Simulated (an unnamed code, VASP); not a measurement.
# Mg3Si2N: VASP beside the unnamed code

```xyz
6
Lattice="3.0354 0.0000 0.0000 0.0000 3.0354 0.0000 0.0000 0.0000 10.7282" Properties=species:S:1:pos:R:3 pbc="T T T"
Mg    1.5177    1.5177    0.0000
Mg    0.0000    1.5177    4.1707
Mg    1.5177    0.0000    6.5575
Si    0.0000    1.5177    8.4415
Si    1.5177    0.0000    2.2868
N     0.0000    0.0000    0.0000
```

Change from the starting cell: species swapped into the Hf2CuSb3 type (P-4m2, No. 115).

Alike in both runs: functional PBE; k mesh 6 × 6 × 4; occupations gaussian, width 0.1 eV; no spin polarisation.

The unnamed code relaxed the structure, and its values are those at the end. VASP's run is a single point on that final structure, the one shown.

|  | VASP | unnamed code |
| --- | --- | --- |
| version | VASP 6.6.1 | unnamed code |
| potentials or method | VASP PAW PBE potentials, release 64 (Mg, Si, N) | scalar-relativistic, plane waves, PAW |
| plane-wave cutoff (eV) | 520 | 420 |
| valence electrons in the cell | 19 | 43 |

|  | VASP | unnamed code | unnamed code less VASP |
| --- | --- | --- | --- |
| gap on the k mesh at the Fermi level (eV) | none | none | - |
| pressure (GPa) | -0.4 | -0.2 | +0.16 |
| rms of the force components (eV/Å) | 0.013 | 0.013 | -0.0004 |

A gap of «none» marks a metal or a gap that the smearing closes. With one functional, cell and mesh, what is left measures potentials, basis and numerics. VASP's potentials hold 19 valence electrons a cell and the unnamed code's 43, so a difference there can come from the potentials and not from the codes.

Cost of the runs:

- unnamed code: 157 s of wall time on 1 thread of an Intel Xeon at 2.5 GHz (Skylake/Cascade Lake), started by `dft run input.yaml --threads 1 --pin off --max-ram 2560MiB --backend cpu --events-out ev --progress --plain --runs-dir out`.

Each time is that of a single run on a shared host, so it is rough. The unnamed code's time covers its whole relaxation, of 14 steps. The unnamed code was a development build.
